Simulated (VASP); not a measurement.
# Al3N in VASP: relaxation of the atoms with PBEsol

Aim: the relaxation of the atoms of Al3N with PBEsol.

All numbers are computed with VASP 6.6.1; they aren't measurements. Logs are shortened: lines on timing, memory, paths and dates and some standing lists are left out, and cuts for length are marked.

### 1 The cell of the first run

The cell holds a slab with vacuum, 4 atoms: a = 2.839 Å, b = 2.839 Å, c = 19.641 Å, α = 90.00°, β = 90.00°, γ = 90.00°.

### 2 Relaxation of the atoms, PBEsol

INCAR

```
SYSTEM = Al3N
ALGO = Normal ; DIPOL = 0.5 0.5 0.358
EDIFF = 1E-6 ; EDIFFG = -0.025
ENCUT = 520 ; GGA = PS
IBRION = 2 ; IDIPOL = 3
ISIF = 2 ; ISMEAR = 0
LASPH = .True. ; LCHARG = .False.
LDIPOL = .True. ; LREAL = .False.
LWAVE = .False. ; NELM = 60
NSW = 36 ; PREC = Accurate
SIGMA = 0.1
```

KPOINTS

```
k-points
0
Gamma
  9 9 1
  0 0 0
```

POSCAR

```
Al3N
1.0
    2.8394270062      0.0000000000      0.0000000000
    0.0000000000      2.8394270062      0.0000000000
    0.0000000000      0.0000000000     19.6413451746
Al N
3 1
Selective dynamics
Direct
    0.5000000000      0.5000000000      0.2036520393  F F F
    0.0000000000      0.0000000000      0.3090064780  F F F
    0.5000000000      0.5000000000      0.4145003869  F F F
    0.5000000000      0.6666666667      0.5040791178  F F T
```

Potentials or basis: VASP PAW PBE potentials, release 64 (Al, N).

The run is started by

```sh
$ cat potpaw_PBE.64/Al/POTCAR potpaw_PBE.64/N/POTCAR > POTCAR
$ mpirun -np 1 vasp_std > vasp.out
```

OUTCAR:

```text
SYSTEM = Al3N
   EDIFF = 1E-6
   EDIFFG = -0.025
   ENCUT = 520
   GGA = PS
   IBRION = 2
   ISIF = 2
   ISMEAR = 0
   LASPH = .True.
   LREAL = .False.
   NELM = 60
   NSW = 36
   PREC = Accurate

 ion  position               nearest neighbor table
   1  0.500  0.500  0.204-   2 2.88   2 2.88   2 2.88   2 2.88
   2  0.000  0.000  0.309-   1 2.88   1 2.88   1 2.88   1 2.88   3 2.89   3 2.89   3 2.89   3 2.89

   3  0.500  0.500  0.415-   4 1.82   2 2.89   2 2.89   2 2.89   2 2.89
   4  0.500  0.667  0.504-   3 1.82

  LATTYP: Found a simple tetragonal cell.
 ALAT       =     2.8394270062
 C/A-ratio  =     6.9173622466

  Lattice vectors:

 A1 = (   2.8394270062,   0.0000000000,   0.0000000000)
 A2 = (   0.0000000000,   2.8394270062,   0.0000000000)
 A3 = (   0.0000000000,   0.0000000000,  19.6413451746)

Analysis of symmetry for initial positions (statically):
=====================================================================
 Subroutine PRICEL returns:
 Original cell was already a primitive cell.

 Routine SETGRP: Setting up the symmetry group for a
 simple tetragonal supercell.

 Subroutine GETGRP returns: Found  2 space group operations
 (whereof  2 operations were pure point group operations)
 out of a pool of 16 trial point group operations.

The static configuration has the point symmetry C_1h.

Analysis of symmetry for dynamics (positions and initial velocities):
=====================================================================
 Subroutine PRICEL returns:
 Original cell was already a primitive cell.

 Routine SETGRP: Setting up the symmetry group for a
 simple tetragonal supercell.

 Subroutine GETGRP returns: Found  2 space group operations
 (whereof  2 operations were pure point group operations)
 out of a pool of 16 trial point group operations.

The dynamic configuration has the point symmetry C_1h.

Analysis of constrained symmetry for selective dynamics:
=====================================================================
 Subroutine PRICEL returns:
 Original cell was already a primitive cell.

 Routine SETGRP: Setting up the symmetry group for a
 simple tetragonal supercell.

 Subroutine GETGRP returns: Found  2 space group operations
 (whereof  2 operations were pure point group operations)
 out of a pool of 16 trial point group operations.

The constrained configuration has the point symmetry C_1h.

 Subroutine INISYM returns: Found  2 space group operations
[... 125 lines left out ...]
   GGA     = PS    functional components
   LHFCALC =     F    Hartree Fock is set to
   AEXX    =    0.0000 exact exchange contribution
   IVDW    =     0    specifies the selected vdW correction
   LEPSILON=     F    determine dielectric tensor
   LRPA    =     F    only Hartree local field effects (RPA)
 conjugate gradient relaxation of ions
 non-spin polarized calculation
 Gauss-broadening in eV      SIGMA  =   0.10
  energy-cutoff  :      520.00
  volume of cell :      158.36
 maximum number of plane-waves:      4292
 NGX is ok and might be reduce to    24

--------------------------------------- Ionic step        1  -------------------------------------------

 number of electron      14.0000000 magnetization

 Free energy of the ion-electron system (eV)
  ---------------------------------------------------
  ext. energy  EPLUGINS =         0.00000000
  ---------------------------------------------------
  free energy    TOTEN  =       -16.51859972 eV

  energy without entropy =      -16.51189882  energy(sigma->0) =      -16.51524927

------------------------ aborting loop because EDIFF is reached ----------------------------------------

  FORCE on cell =-STRESS in cart. coord.  units (eV):
  Direction    XX          YY          ZZ          XY          YZ          ZX
  --------------------------------------------------------------------------------------
  -------------------------------------------------------------------------------------
  Total       -2.8614804     -3.1324129     -0.8373974      0.0000000      0.7391070      0.0000000
  in kB      -28.9513426    -31.6925322     -8.4724606      0.0000000      7.4779968      0.0000000
  external PRESSURE =     -23.0387785 kB  Pullay stress =       0.0000000 kB
[... 63 lines left out ...]
--------------------------------------- Ionic step        3  -------------------------------------------

 number of electron      14.0000000 magnetization

 dipolmoment           0.000000      0.000000      0.191656 electrons x Angstroem

 Free energy of the ion-electron system (eV)
  ---------------------------------------------------
  ext. energy  EPLUGINS =         0.00000000
  ---------------------------------------------------
  free energy    TOTEN  =       -16.52588959 eV

  energy without entropy =      -16.51981111  energy(sigma->0) =      -16.52285035

 E-fermi :  -1.4756     XC(G=0):  -4.7781

 val. band max:       -1.4895247678   @ k =   0.0000   0.4444   0.0000
 cond. band min:      -1.4412313860   @ k =   0.4444   0.0000   0.0000
 fundamental gap:      0.0482933818
 Fermi energy:        -1.4756370399

 k-point     1 :       0.0000    0.0000    0.0000
  band No.  band energies     occupation
      1     -14.9255      2.00000
      2     -11.8075      2.00000
      3      -9.3570      2.00000
      4      -5.8720      2.00000
      5      -3.4327      2.00000
      6      -0.7844      0.00000
      7      -0.5387      0.00000
      8      -0.4633      0.00000
      9       2.1802      0.00000
     10       3.7742      0.00000
     11       4.5982      0.00000
[... 309 lines left out ...]
 k-point    24 :      -0.3333    0.4444    0.0000
  band No.  band energies     occupation
      1     -13.4340      2.00000
      2      -6.3851      2.00000
      3      -4.6257      2.00000
      4      -4.3576      2.00000
      5      -3.4632      2.00000
      6      -2.6175      2.00000
      7      -2.4135      2.00000
      8      -1.6354      1.97611
      9      -0.3590      0.00000
     10       0.0826      0.00000
     11       1.4144      0.00000

 [... further k-points ...]

------------------------ aborting loop because EDIFF is reached ----------------------------------------

 vacuum level on the upper side and lower side of the slab       (xc-potential included)         1.974        -2.107

  FORCE on cell =-STRESS in cart. coord.  units (eV):
  Direction    XX          YY          ZZ          XY          YZ          ZX
  --------------------------------------------------------------------------------------
  -------------------------------------------------------------------------------------
  Total       -2.8448462     -3.0685357      0.0795418      0.0000000      0.9765024      0.0000000
  in kB      -28.7830445    -31.0462472      0.8047728      0.0000000      9.8798702      0.0000000
  external PRESSURE =     -19.6748397 kB  Pullay stress =       0.0000000 kB
[... 19 lines left out ...]
  FREE ENERGIE OF THE ION-ELECTRON SYSTEM (eV)
  ---------------------------------------------------
  free  energy   TOTEN  =       -16.5258895898 eV

  energy  without entropy=      -16.5198111126  energy(sigma->0) =      -16.52285035

 reached required accuracy - stopping structural energy minimisation

 vacuum level on the upper side and lower side of the slab         6.934         2.750
```

Run time: 2.8 min. Hardware: 1 thread of Intel Xeon (Emerald Rapids), shared host; peak memory 0.3 GiB.

What came out:

```
Free energy               : -16.5259 eV
Energy gained by relaxing : 1.8 meV/atom
Ionic steps               : 3
Band gap on the k mesh    : zero (bands 7 and 8 overlap by 1.32 eV)
```

Step by step:
```csv
step,energy change (eV),largest force on free atoms (eV/Å),pressure (GPa)
1,0.0000,0.5131,-2.30
2,-0.0072,0.0584,-2.01
3,-0.0073,0.0015,-1.97
```

Final structure:
```yaml
crystal:
  lattice:
    - [2.83943, 0.00000, 0.00000]
    - [0.00000, 2.83943, 0.00000]
    - [0.00000, 0.00000, 19.64135]
  atoms:
    - { symbol: Al, position: [0.50000, 0.50000, 0.20365] }
    - { symbol: Al, position: [0.00000, 0.00000, 0.30901] }
    - { symbol: Al, position: [0.50000, 0.50000, 0.41450] }
    - { symbol: N, position: [0.50000, 0.66667, 0.50267] }
```

Caveat: the PAW data sets were made with another functional, which shifts forces and pressure a little.

The gap in the log of VASP goes by the Fermi energy; the results here count the filled bands.